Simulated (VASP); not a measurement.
# Ir12CO in VASP: a series of runs, part 2 of 2

VASP 6.6.1.

**3. Single point, PBE+D3(BJ)**

Input file INCAR:

```
ALGO = Normal
DIPOL = 0.5 0.5 0.299
EDIFF = 1E-6
ENCUT = 520
GGA = PE
IDIPOL = 3
ISIF = 2
ISMEAR = 0
IVDW = 12
LASPH = T
LCHARG = F
LDIPOL = T
LREAL = F
LWAVE = F
NBANDS = 72
NELM = 60
PREC = Accurate
SIGMA = 0.1
```

Input file KPOINTS:

```
k-points
0
Gamma
  6 6 1
```

Input file POSCAR:

```
Ir12CO
1.0
    5.4309029927      0.0000000000      0.0000000000
   -2.7154514963      4.7032999572      0.0000000000
    0.0000000000      0.0000000000     23.3903533333
Ir O C
12 1 1
Direct
    0.3333333333      0.1666666667      0.1710106702
    0.3333333333      0.6666666667      0.1710106702
    0.8333333333      0.1666666667      0.1710106702
    0.8333333333      0.6666666667      0.1710106702
    0.1666666667      0.3333333333      0.2637950696
    0.1666666667      0.8333333333      0.2637950696
    0.6666666667      0.3333333333      0.2637950696
    0.6666666667      0.8333333333      0.2637950696
    0.0000000000      0.0000000000      0.3565723533
    0.0000000000      0.5000000000      0.3565723533
    0.5000000000      0.0000000000      0.3565723533
    0.5000000000      0.5000000000      0.3565723533
    0.1666666667      0.3333333333      0.4848303560
    0.1666666667      0.3333333333      0.5339959237
```

Potentials or basis: VASP PAW PBE potentials, release 64 (Ir, O, C).

Launch:

```bash
$ cat potpaw_PBE.64/Ir/POTCAR potpaw_PBE.64/O/POTCAR potpaw_PBE.64/C/POTCAR > POTCAR
$ mpirun -np 1 vasp_std > vasp.out
```

OUTCAR:

```text
EDIFF = 1E-6
   ENCUT = 520
   GGA = PE
   ISIF = 2
   ISMEAR = 0
   IVDW = 12
   LASPH = T
   LREAL = F
   NELM = 60
   PREC = Accurate
 IVDW          = 12

 ion  position               nearest neighbor table
   1  0.333  0.167  0.171-   5 2.68   7 2.68   6 2.68   3 2.72   3 2.72   2 2.72   2 2.72   4 2.72
                             4 2.72
   2  0.333  0.667  0.171-   6 2.68   8 2.68   5 2.68   4 2.72   4 2.72   1 2.72   1 2.72   3 2.72
                             3 2.72
   3  0.833  0.167  0.171-   7 2.68   5 2.68   8 2.68   1 2.72   1 2.72   4 2.72   4 2.72   2 2.72
                             2 2.72
   4  0.833  0.667  0.171-   8 2.68   6 2.68   7 2.68   2 2.72   2 2.72   3 2.72   3 2.72   1 2.72
                             1 2.72
   5  0.167  0.333  0.264-  12 2.68   9 2.68  10 2.68   1 2.68   3 2.68   2 2.68   7 2.72   7 2.72
                             6 2.72   6 2.72   8 2.72   8 2.72
   6  0.167  0.833  0.264-  11 2.68  10 2.68   9 2.68   2 2.68   4 2.68   1 2.68   8 2.72   8 2.72
                             5 2.72   5 2.72   7 2.72   7 2.72
   7  0.667  0.333  0.264-  10 2.68  11 2.68  12 2.68   3 2.68   1 2.68   4 2.68   5 2.72   5 2.72
                             8 2.72   8 2.72   6 2.72   6 2.72
   8  0.667  0.833  0.264-   9 2.68  12 2.68  11 2.68   4 2.68   2 2.68   3 2.68   6 2.72   6 2.72
[... 745 lines left out ...]
  -------------------------------------------------------------------------------------
  Total     -10.99427   -10.99427     0.47812    -0.00000     0.00000     0.00000
  in kB     -29.48258   -29.48258     1.28215    -0.00000     0.00000     0.00000
  external pressure =      -19.23 kB  Pullay stress =        0.00 kB

 VOLUME and BASIS-vectors are now :
 -----------------------------------------------------------------------------
  energy-cutoff  :      520.00
  volume of cell :      597.46
      direct lattice vectors                 reciprocal lattice vectors
     5.430902993  0.000000000  0.000000000     0.184131442  0.106308338  0.000000000
    -2.715451496  4.703299957  0.000000000     0.000000000  0.212616675  0.000000000
     0.000000000  0.000000000 23.390353333     0.000000000  0.000000000  0.042752668

 POSITION                                       TOTAL-FORCE (eV/Angst)
 -----------------------------------------------------------------------------------
      1.35773      0.78388      4.00000         0.006570     -0.003793     -0.036138
     -0.00000      3.13553      4.00000         0.000000      0.007587     -0.036138
      4.07318      0.78388      4.00000        -0.006570     -0.003793     -0.036138
      2.71545      3.13553      4.00000         0.000000      0.000000     -0.041114
      0.00000      1.56777      6.17026        -0.000000      0.000000     -0.025377
     -1.35773      3.91942      6.17026         0.004142      0.002392     -0.005490
      2.71545      1.56777      6.17026        -0.000000     -0.004783     -0.005490
      1.35773      3.91942      6.17026        -0.004142      0.002392     -0.005490
      0.00000      0.00000      8.34035        -0.000000     -0.062128     -0.030795
     -1.35773      2.35165      8.34035        -0.053804      0.031064     -0.030795
      2.71545      0.00000      8.34035         0.000000     -0.000000      0.062392
      1.35773      2.35165      8.34035         0.053804      0.031064     -0.030795
      0.00000      1.56777     11.34035         0.000000     -0.000000      0.861239
      0.00000      1.56777     12.49035        -0.000000      0.000000     -0.639873
 -----------------------------------------------------------------------------------
    total drift:                               -0.000000      0.000000      0.000444

  FREE ENERGIE OF THE ION-ELECTRON SYSTEM (eV)
  ---------------------------------------------------
  free  energy   TOTEN  =      -119.5463254173 eV

  energy  without entropy=     -119.4659844833  energy(sigma->0) =     -119.50615495

 vacuum level on the upper side and lower side of the slab         4.727         4.799
```

OSZICAR:

```text
N       E                     dE             d eps       ncg     rms          rms(c)
DAV:   1     0.115066522983E+04    0.11507E+04   -0.46782E+04  1008   0.138E+03
DAV:   2     0.366329989500E+02   -0.11140E+04   -0.10397E+04  1016   0.419E+02
DAV:   3    -0.111231310741E+03   -0.14786E+03   -0.14072E+03  1504   0.135E+02
DAV:   4    -0.120493837569E+03   -0.92625E+01   -0.86427E+01  1376   0.325E+01
[... 19 lines left out ...]
DAV:  24    -0.113539582788E+03   -0.10841E-04   -0.16663E-06   808   0.507E-03    0.121E-02
DAV:  25    -0.113539592555E+03   -0.97670E-05   -0.25295E-06   792   0.654E-03    0.654E-03
DAV:  26    -0.113539601850E+03   -0.92943E-05   -0.20914E-06   840   0.436E-03    0.266E-03
DAV:  27    -0.113539605148E+03   -0.32984E-05   -0.53669E-07   672   0.301E-03    0.147E-03
DAV:  28    -0.113539605938E+03   -0.79035E-06   -0.23357E-07   640   0.185E-03
   1 F= -.11954633E+03 E0= -.11950615E+03  d E =-.803409E-01
```

Run time: 8.9 min. Hardware: 1 thread of Intel Xeon 6975P-C (Granite Rapids), shared host; peak memory 0.76 GiB.

Results:

- Free energy: -119.5463 eV
- Largest force: 0.861 eV/Å
- Band gap on the k mesh: zero (bands 59 and 60 overlap by 1.17 eV)
- Dispersion energy per atom: -0.429 eV

Forces in eV/Å, atoms in the order of the input:
```
Ir   0.007 -0.004 -0.036
Ir   0.000  0.008 -0.036
Ir  -0.007 -0.004 -0.036
Ir   0.000  0.000 -0.041
Ir   0.000  0.000 -0.025
Ir   0.004  0.002 -0.005
Ir   0.000 -0.005 -0.005
Ir  -0.004  0.002 -0.005
Ir   0.000 -0.062 -0.031
Ir  -0.054  0.031 -0.031
Ir   0.000  0.000  0.062
Ir   0.054  0.031 -0.031
O    0.000  0.000  0.861
C    0.000  0.000 -0.640
```

Caveat: spin-orbit coupling is left out, which moves the levels of the heavy elements.

**4. Single point, PBE+D3(BJ)**

Input file INCAR:

```
SYSTEM = Ir12CO
PREC = Accurate
ENCUT = 520
EDIFF = 1E-6
ISMEAR = 0
SIGMA = 0.1
LREAL = .FALSE.
LASPH = .TRUE.
NELM = 100
ALGO = Normal
ISIF = 2
LWAVE = .FALSE.
LCHARG = .FALSE.
LDIPOL = .TRUE.
IDIPOL = 3
DIPOL = 0.5 0.5 0.299
GGA = PE
IVDW = 12
NBANDS = 72
```

Input file KPOINTS:

```
Automatic mesh
0
G
  6 6 1
  0 0 0
```

POSCAR: that of step 3 with these lines changed.

```diff
@@ -20,3 +20,3 @@
     0.5000000000      0.5000000000      0.3565723533
-    0.1666666667      0.3333333333      0.4848303560
-    0.1666666667      0.3333333333      0.5339959237
+    0.3333333333      0.1666666667      0.4848303560
+    0.3333333333      0.1666666667      0.5339959237
```

Launch:

```bash
$ cat potpaw_PBE.64/Ir/POTCAR potpaw_PBE.64/O/POTCAR potpaw_PBE.64/C/POTCAR > POTCAR
$ mpirun -np 1 vasp_std > vasp.out
```

It took 9.2 min on 1 thread of Intel Xeon 6975P-C (Granite Rapids), shared host; peak memory 0.76 GiB.

Results (log left out):

```
Free energy                : -119.5434 eV
Largest force              : 0.871 eV/Å
Band gap on the k mesh     : zero (bands 59 and 60 overlap by 1.17 eV)
Dispersion energy per atom : -0.429 eV
```

Forces in eV/Å, atoms in the order of the input:
```
Ir   0.000  0.000 -0.036
Ir   0.014  0.008 -0.035
Ir   0.000 -0.016 -0.035
Ir  -0.014  0.008 -0.035
Ir  -0.005  0.003 -0.015
Ir   0.000 -0.006 -0.015
Ir   0.005  0.003 -0.015
Ir   0.000  0.000 -0.015
Ir  -0.036 -0.021 -0.025
Ir   0.000  0.000  0.046
Ir   0.036 -0.021 -0.025
Ir   0.000  0.041 -0.025
O    0.000  0.000  0.871
C    0.000  0.000 -0.639
```

Levels at points of the mesh, in eV from the Fermi level:
```
           k point  band 55  band 56  band 57  band 58  band 59  band 60  band 61  band 62  band 63  band 64
(0.00, 0.00, 0.00)     0.40     0.52     0.52     0.53     0.73     0.73     0.92     0.92     0.93     0.99
(0.50, 0.00, 0.00)    -1.07    -0.88    -0.88    -0.48    -0.46    -0.44    -0.42    -0.31    -0.30     0.43
```

Caveat: spin-orbit coupling is left out, which moves the levels of the heavy elements.

**5. Overview**

```csv
cell,gap on the mesh (eV),largest force (eV/Å)
"as given, atomic positions A",none,0.81
"as given, atomic positions B",none,0.86
"as given, atomic positions C",none,0.87
```

Alike in all rows: task single point; level PBE+D3(BJ); potentials or basis VASP PAW PBE potentials, release 64 (Ir, O, C); no spin polarisation; k mesh 6 × 6 × 1; cutoff (eV) 520; smearing gaussian 0.1 eV.

Caveats: spin-orbit coupling is left out, which moves the levels of the heavy elements.

Total energies depend on the potentials used, so only differences within one code and one set of settings carry meaning.
